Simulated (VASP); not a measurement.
# In (P6_3/mmc) in VASP: notebook

In is run at these levels: r2SCAN, PBE; tasks: single point.

Everything below comes from runs of VASP 6.6.1. Logs are shortened: lines on timing, memory, paths and dates and some standing lists are left out, and cuts for length are marked.

## Step 1: The cell of the first run

It takes space group P6_3/mmc (No. 194, hexagonal). The conventional cell has a = 3.290 Å, b = 3.290 Å, c = 5.435 Å, α = 90.00°, β = 90.00°, γ = 120.00°. Within 4.3 Å of In (site symmetry -6m2) lie 12 In at 3.29 to 3.32 Å.

This isn't the form of In at room conditions, which is tetragonal.

## Step 2: Single point, r2SCAN

Input file POSCAR:

```
In
1.0
    3.2904051372      0.0000000000      0.0000000000
   -1.6452025686      2.8495744376      0.0000000000
    0.0000000000      0.0000000000      5.4346859154
In
2
Direct
    0.6666666667      0.3333333333      0.7500000000
    0.3333333333      0.6666666667      0.2500000000
```

Input file INCAR.step1:

```
ALGO     = Normal         # electronic algorithm
EDIFF    = 1E-4           # SCF threshold, eV
ENCUT    = 520            # plane-wave cutoff, eV
GGA      = PE             # functional
ISMEAR   = -1             # smearing method
LASPH    = T              # aspherical terms in the spheres
LCHARG   = F              # write CHGCAR
LREAL    = F              # projectors in reciprocal space
LWAVE    = T              # write WAVECAR
NBANDS   = 20             # bands
NELM     = 100            # most SCF steps
PREC     = Accurate       # precision mode
SIGMA    = 0.05           # smearing width, eV
```

Input file INCAR.step2:

```
ALGO     = Normal         # electronic algorithm
EDIFF    = 1E-6           # SCF threshold, eV
ENCUT    = 520            # plane-wave cutoff, eV
ISIF     = 2              # what is computed and relaxed
ISMEAR   = -1             # smearing method
ISTART   = 1            
LASPH    = T              # aspherical terms in the spheres
LCHARG   = F              # write CHGCAR
LMIXTAU  = T            
LREAL    = F              # projectors in reciprocal space
LWAVE    = F              # write WAVECAR
METAGGA  = R2SCAN         # meta-GGA
NBANDS   = 20             # bands
NELM     = 100            # most SCF steps
PREC     = Accurate       # precision mode
SIGMA    = 0.05           # smearing width, eV
```

Input file KPOINTS:

```
k-points
0
Gamma
  9 9 5
```

Potentials or basis: VASP PAW PBE potentials, release 64 (In_d).

Command:

```
$ cat potpaw_PBE.64/In_d/POTCAR > POTCAR
$ cp INCAR.step1 INCAR
$ mpirun -np 1 vasp_std > vasp.out
$ cp INCAR.step2 INCAR
$ mpirun -np 1 vasp_std > vasp.out
```

OUTCAR:

```text
EDIFF = 1E-6
   ENCUT = 520
   ISIF = 2
   ISMEAR = -1
   ISTART = 1
   LASPH = T
   LREAL = F
   METAGGA = R2SCAN
   NELM = 100
   PREC = Accurate

 ion  position               nearest neighbor table
   1  0.667  0.333  0.750-   2 3.32   2 3.32   2 3.32   2 3.32   2 3.32   2 3.32
   2  0.333  0.667  0.250-   1 3.32   1 3.32   1 3.32   1 3.32   1 3.32   1 3.32

  LATTYP: Found a hexagonal cell.
 ALAT       =     3.2904051372
 C/A-ratio  =     1.6516768266

  Lattice vectors:

 A1 = (   3.2904051372,   0.0000000000,   0.0000000000)
 A2 = (  -1.6452025686,   2.8495744376,   0.0000000000)
 A3 = (   0.0000000000,   0.0000000000,   5.4346859154)

Analysis of symmetry for initial positions (statically):
=====================================================================
 Subroutine PRICEL returns:
 Original cell was already a primitive cell.

 Routine SETGRP: Setting up the symmetry group for a
 hexagonal supercell.

 Subroutine GETGRP returns: Found 24 space group operations
 (whereof 12 operations were pure point group operations)
 out of a pool of 24 trial point group operations.

The static configuration has the point symmetry D_3d.
 The point group associated with its full space group is D_6h.

Analysis of symmetry for dynamics (positions and initial velocities):
=====================================================================
 Subroutine PRICEL returns:
 Original cell was already a primitive cell.

 Routine SETGRP: Setting up the symmetry group for a
 hexagonal supercell.

 Subroutine GETGRP returns: Found 24 space group operations
 (whereof 12 operations were pure point group operations)
 out of a pool of 24 trial point group operations.

The dynamic configuration has the point symmetry D_3d.
 The point group associated with its full space group is D_6h.

 Subroutine INISYM returns: Found 24 space group operations
 (whereof 12 operations are pure point group operations),
 and found     1 'primitive' translations

----------------------------------------------------------------------------------------

                                     Primitive cell

  volume of cell :      50.9570

  direct lattice vectors                    reciprocal lattice vectors
     3.290405137  0.000000000  0.000000000     0.303913943  0.175464797  0.000000000
    -1.645202569  2.849574438  0.000000000     0.000000000  0.350929594  0.000000000
     0.000000000  0.000000000  5.434685915     0.000000000  0.000000000  0.184003274

  length of vectors
     3.290405137  3.290405137  5.434685915     0.350929594  0.350929594  0.184003274

  position of ions in fractional coordinates (direct lattice)
     0.666666667  0.333333333  0.750000000
     0.333333333  0.666666667  0.250000000

  ion indices of the primitive-cell ions
   primitive index   ion index
                 1           1
                 2           2

----------------------------------------------------------------------------------------

 KPOINTS: k-points

Automatic generation of k-mesh.
 Grid dimensions read from file:
 generate k-points for:    9    9    5

 Generating k-lattice:

  Cartesian coordinates                     Fractional coordinates (reciprocal lattice)
     0.033768216  0.019496089  0.000000000     0.111111111 -0.000000000  0.000000000
     0.000000000  0.038992177  0.000000000     0.000000000  0.111111111  0.000000000
     0.000000000  0.000000000  0.036800655     0.000000000  0.000000000  0.200000000

  Length of vectors
     0.038992177  0.038992177  0.036800655

  Shift w.r.t. Gamma in fractional coordinates (k-lattice)
     0.000000000  0.000000000  0.000000000

 Subroutine IBZKPT returns following result:
 ===========================================

 Found     36 irreducible k-points:

 Following reciprocal coordinates:
            Coordinates               Weight
  0.000000  0.000000  0.000000      1.000000
  0.111111  0.000000  0.000000      6.000000
  0.222222  0.000000  0.000000      6.000000
  0.333333 -0.000000  0.000000      6.000000
  0.444444  0.000000  0.000000      6.000000
  0.111111  0.111111  0.000000      6.000000
[... 16 lines left out ...]
  0.333333  0.222222  0.200000     24.000000
  0.333333  0.333333  0.200000      4.000000
 [... further k-points ...]
   k-points           NKPTS =     36   k-points in BZ     NKDIM =     36   number of bands    NBANDS=     20
   number of dos      NEDOS =    301   number of ions     NIONS =      2
   total plane-waves  NPLWV =  23040
   dimension x,y,z NGX =    24 NGY =   24 NGZ =   40
   dimension x,y,z NGXF=    48 NGYF=   48 NGZF=   80
   ions per type =               2
   NGX,Y,Z   is equivalent  to a cutoff of  12.13, 12.13, 12.24 a.u.
   NGXF,Y,Z  is equivalent  to a cutoff of  24.25, 24.25, 24.47 a.u.
 SYSTEM =  unknown system
   PREC   = accura    normal or accurate (medium, high low for compatibility)
   ISTART =      1    job   : 0-new  1-cont  2-samecut
   ICHARG =      0    charge: 1-file 2-atom 10-const
   ISPIN  =      1    spin polarized calculation?
   LNONCOLLINEAR =      F non collinear calculations
   LSORBIT =      F    spin-orbit coupling
   LASPH  =      T    aspherical Exc in radial PAW
   ENCUT  =  520.0 eV  38.22 Ry    6.18 a.u.   6.12  6.12 10.10*2*pi/ulx,y,z
   NELM   =    100;   NELMIN=  2; NELMDL=  0     # of ELM steps
   EDIFF  = 0.1E-05   stopping-criterion for ELM
   LREAL  =      F    real-space projection
   EDIFFG = 0.1E-04   stopping-criterion for IOM
   NSW    =      0    number of steps for IOM
   IBRION =     -1    ionic relax: 0-MD 1-quasi-New 2-CG
   NFREE  =      0    steps in history (QN), initial steepest desc. (CG)
   ISIF   =      2    stress and relaxation
   ISYM   =      2    0-nonsym 1-usesym 2-fastsym
   POTIM  = 0.5000    time-step for ionic-motion
   TEBEG  =    0.0;   TEEND  =   0.0 temperature during run
   PSTRESS=    0.0 pullay stress
   NELECT =      26.0000    total number of electrons
   NUPDOWN=      -1.0000    fix difference up-down
   EMIN   =  10.00;   EMAX   =-10.00  energy-range for DOS
   EFERMI =   0.00;   METHOD = LEGACY
   ISMEAR =    -1;   SIGMA  =   0.05  broadening in eV -4-tet -1-fermi 0-gaus
   EFERMI_NEDOS =   21; number of points for ismear=-14 and -15
   IALGO  =     38    algorithm
   IMIX   =      4    mixing-type and parameters
     AMIX     =   0.40;   BMIX     =  1.00
     AMIX_MAG =   1.60;   BMIX_MAG =  1.00
  volume/ion in A,a.u.               =      25.48       171.94
  Fermi-wavevector in a.u.,A,eV,Ry     =   1.308171  2.472086 23.283821  1.711313
  Thomas-Fermi vector in A             =   2.438856
   LORBIT       =      0    0 simple, 1 ext, 2 COOP (PROOUT), +10 PAW based schemes
   METAGGA = R2SCAN    functional components
   LHFCALC =     F    Hartree Fock is set to
   AEXX    =    0.0000 exact exchange contribution
   IVDW    =     0    specifies the selected vdW correction
   LEPSILON=     F    determine dielectric tensor
   LRPA    =     F    only Hartree local field effects (RPA)
 non-spin polarized calculation
  energy-cutoff  :      520.00
  volume of cell :       50.96
 maximum number of plane-waves:      1398
   NGX = 13   NGY = 13   NGZ = 21

 number of electron      26.0000011 magnetization

 Free energy of the ion-electron system (eV)
  ---------------------------------------------------
  ext. energy  EPLUGINS =         0.00000000
  ---------------------------------------------------
  free energy    TOTEN  =       -45.09202692 eV

  energy without entropy =      -45.08121551  energy(sigma->0) =      -45.08662121

 E-fermi :   7.8742     XC(G=0): -11.2292

 val. band max:        7.8415409528   @ k =   0.3333   0.2222   0.2000
 cond. band min:       7.9345492357   @ k =   0.3333   0.3333   0.4000
 fundamental gap:      0.0930082828
 Fermi energy:         7.8742210187

 k-point     1 :       0.0000    0.0000    0.0000
  band No.  band energies     occupation
      1      -7.5584      2.00000
      2      -7.4793      2.00000
      3      -7.4470      2.00000
      4      -7.4469      2.00000
      5      -7.4149      2.00000
      6      -7.4149      2.00000
[... 12 lines left out ...]
     19      19.4792      0.00000
     20      20.0115      0.00000

 k-point     2 :       0.1111    0.0000    0.0000
  band No.  band energies     occupation
      1      -7.5451      2.00000
      2      -7.4867      2.00000
      3      -7.4279      2.00000
      4      -7.4070      2.00000
      5      -7.4059      2.00000
      6      -7.3772      2.00000
[... 12 lines left out ...]
     19      19.6688      0.00000
     20      20.6734      0.00000

 k-point     3 :       0.2222    0.0000    0.0000
  band No.  band energies     occupation
      1      -7.5890      2.00000
      2      -7.4622      2.00000
      3      -7.4190      2.00000
      4      -7.4164      2.00000
      5      -7.3828      2.00000
      6      -7.3180      2.00000
[... 12 lines left out ...]
     19      18.8216      0.00000
     20      20.2589      0.00000

 k-point     4 :       0.3333   -0.0000    0.0000
  band No.  band energies     occupation
      1      -7.6548      2.00000
      2      -7.5045      2.00000
      3      -7.4945      2.00000
      4      -7.4203      2.00000
      5      -7.3454      2.00000
      6      -7.2866      2.00000
[... 12 lines left out ...]
     19      17.6406      0.00000
     20      19.4288      0.00000

 k-point     5 :       0.4444    0.0000    0.0000
  band No.  band energies     occupation
      1      -7.6973      2.00000
      2      -7.5637      2.00000
      3      -7.5215      2.00000
      4      -7.4432      2.00000
      5      -7.3203      2.00000
      6      -7.2989      2.00000
[... 12 lines left out ...]
     19      16.9744      0.00000
     20      18.9098      0.00000

 k-point     6 :       0.1111    0.1111    0.0000
  band No.  band energies     occupation
      1      -7.5284      2.00000
      2      -7.5128      2.00000
      3      -7.4027      2.00000
      4      -7.3885      2.00000
      5      -7.3859      2.00000
      6      -7.3830      2.00000
[... 12 lines left out ...]
     19      19.2706      0.00000
     20      19.5616      0.00000

 k-point     7 :       0.2222    0.1111    0.0000
  band No.  band energies     occupation
      1      -7.5826      2.00000
      2      -7.4790      2.00000
      3      -7.4695      2.00000
      4      -7.4157      2.00000
      5      -7.3860      2.00000
      6      -7.2984      2.00000
[... 12 lines left out ...]
     19      17.9849      0.00000
     20      18.7622      0.00000
[... 277 lines left out ...]
 k-point    20 :       0.3333    0.1111    0.2000
  band No.  band energies     occupation
      1      -7.6225      2.00000
      2      -7.5568      2.00000
      3      -7.4841      2.00000
      4      -7.4310      2.00000
      5      -7.3779      2.00000
      6      -7.2740      2.00000
[... 12 lines left out ...]
     19      18.3717      0.00000
     20      18.4667      0.00000

 k-point    21 :       0.4444    0.1111    0.2000
  band No.  band energies     occupation
      1      -7.6397      2.00000
      2      -7.5866      2.00000
      3      -7.4890      2.00000
      4      -7.4314      2.00000
      5      -7.4014      2.00000
      6      -7.2403      2.00000
[... 12 lines left out ...]
     19      18.1905      0.00000
     20      18.2345      0.00000

 k-point    22 :       0.2222    0.2222    0.2000
  band No.  band energies     occupation
      1      -7.5489      2.00000
      2      -7.5060      2.00000
      3      -7.4714      2.00000
      4      -7.4612      2.00000
      5      -7.3600      2.00000
      6      -7.2939      2.00000
[... 12 lines left out ...]
     19      17.1922      0.00000
     20      20.1998      0.00000

 k-point    23 :       0.3333    0.2222    0.2000
  band No.  band energies     occupation
      1      -7.5653      2.00000
      2      -7.5274      2.00000
      3      -7.4652      2.00000
      4      -7.4181      2.00000
      5      -7.3789      2.00000
      6      -7.2695      2.00000
[... 12 lines left out ...]
     19      16.2837      0.00000
     20      21.5113      0.00000

 k-point    24 :       0.3333    0.3333    0.2000
  band No.  band energies     occupation
      1      -7.5595      2.00000
      2      -7.4761      2.00000
      3      -7.4761      2.00000
      4      -7.3387      2.00000
      5      -7.3386      2.00000
      6      -7.3364      2.00000
[... 12 lines left out ...]
     19      15.0461      0.00000
     20      23.2875      0.00000

 [... further k-points ...]

------------------------ aborting loop because EDIFF is reached ----------------------------------------

  FORCE on cell =-STRESS in cart. coord.  units (eV):
  Direction    XX          YY          ZZ          XY          YZ          ZX
  --------------------------------------------------------------------------------------
  -------------------------------------------------------------------------------------
  Total        0.6002489      0.6002489      0.2769951     -0.0000000     -0.0000000      0.0000000
  in kB       18.8728778     18.8728778      8.7092113     -0.0000000     -0.0000000      0.0000000
  external PRESSURE =      15.4849890 kB  Pullay stress =       0.0000000 kB

 VOLUME and BASIS-vectors are now :
 -----------------------------------------------------------------------------
  energy-cutoff  :      520.00
  volume of cell :       50.96
      direct lattice vectors                 reciprocal lattice vectors
     3.290405137  0.000000000  0.000000000     0.303913943  0.175464797  0.000000000
    -1.645202569  2.849574438  0.000000000     0.000000000  0.350929594  0.000000000
     0.000000000  0.000000000  5.434685915     0.000000000  0.000000000  0.184003274

 POSITION                                       TOTAL-FORCE (eV/Angst)
 -----------------------------------------------------------------------------------
      1.64520      0.94986      4.07601         0.000000      0.000000      0.000000
     -0.00000      1.89972      1.35867        -0.000000     -0.000000      0.000000
 -----------------------------------------------------------------------------------
    total drift:                               -0.000000      0.000000      0.000000

  FREE ENERGIE OF THE ION-ELECTRON SYSTEM (eV)
  ---------------------------------------------------
  free  energy   TOTEN  =       -45.0920269151 eV

  energy  without entropy=      -45.0812155075  energy(sigma->0) =      -45.08662121
```

Run time: 86 s. Hardware: 1 thread of AMD EPYC 7R13 (Zen 3), shared host; peak memory 0.15 GiB.

What came out:

* Free energy: -45.0920 eV
* Pressure: 1.5 GPa
* Band gap on the k mesh: zero (bands 13 and 14 overlap by 4.43 eV)

Caveat: the PAW data sets were made with another functional, which shifts forces and pressure a little; spin-orbit coupling is left out, which moves the levels of the heavy elements.

## Step 3: Single point, r2SCAN

This run uses another cell than the first one, of 26.54 Å³/atom.

Input file POSCAR:

```
In
1.0
    3.3354847820      0.0000000000      0.0000000000
   -1.6677423910      2.8886145552      0.0000000000
    0.0000000000      0.0000000000      5.5091429200
In
2
Direct
    0.6666666667      0.3333333333      0.7500000000
    0.3333333333      0.6666666667      0.2500000000
```

Input file INCAR.step1:

```
ALGO = Normal
EDIFF = 1E-4
ENCUT = 520
GGA = PE
ISMEAR = -1
LASPH = T
LCHARG = F
LREAL = F
LWAVE = T
NBANDS = 20
NELM = 60
PREC = Accurate
SIGMA = 0.05
```

Input file INCAR.step2:

```
ALGO = Normal
EDIFF = 1E-7
ENCUT = 520
ISIF = 2
ISMEAR = -1
ISTART = 1
LASPH = T
LCHARG = T
LELF = T
LMIXTAU = T
LREAL = F
LVHAR = T
LWAVE = F
METAGGA = R2SCAN
NBANDS = 20
NELM = 60
PREC = Accurate
SIGMA = 0.05
```

KPOINTS is that of step 2.

Potentials or basis: VASP PAW PBE potentials, release 64 (In_d).

Command:

```
$ cat potpaw_PBE.64/In_d/POTCAR > POTCAR
$ cp INCAR.step1 INCAR
$ mpirun -np 1 vasp_std > vasp.out
$ cp INCAR.step2 INCAR
$ mpirun -np 1 vasp_std > vasp.out
```

Run time: 3.1 min. Hardware: 1 thread of AMD EPYC 7R13 (Zen 3), shared host; peak memory 0.17 GiB.

The run converged. Its results:

- Free energy: -45.1019 eV
- Pressure: -0.2 GPa
- Band gap on the k mesh: zero (bands 13 and 14 overlap by 4.26 eV)

Stress tensor (GPa, compression positive):
```
-0.05  0.00  0.00
 0.00 -0.05  0.00
 0.00  0.00 -0.59
```

Levels at points of the mesh, in eV from the Fermi level:
```
           k point  band 10  band 11  band 12  band 13  band 14  band 15  band 16  band 17
(0.00, 0.00, 0.00)   -14.98   -10.01    -4.68    -3.64     8.78     8.78    10.67    10.67
```

Caveat: the PAW data sets were made with another functional, which shifts forces and pressure a little; spin-orbit coupling is left out, which moves the levels of the heavy elements.

(Part 1 of 2 ends here.)

The gap in the log of VASP goes by the Fermi energy; the results here count the filled bands.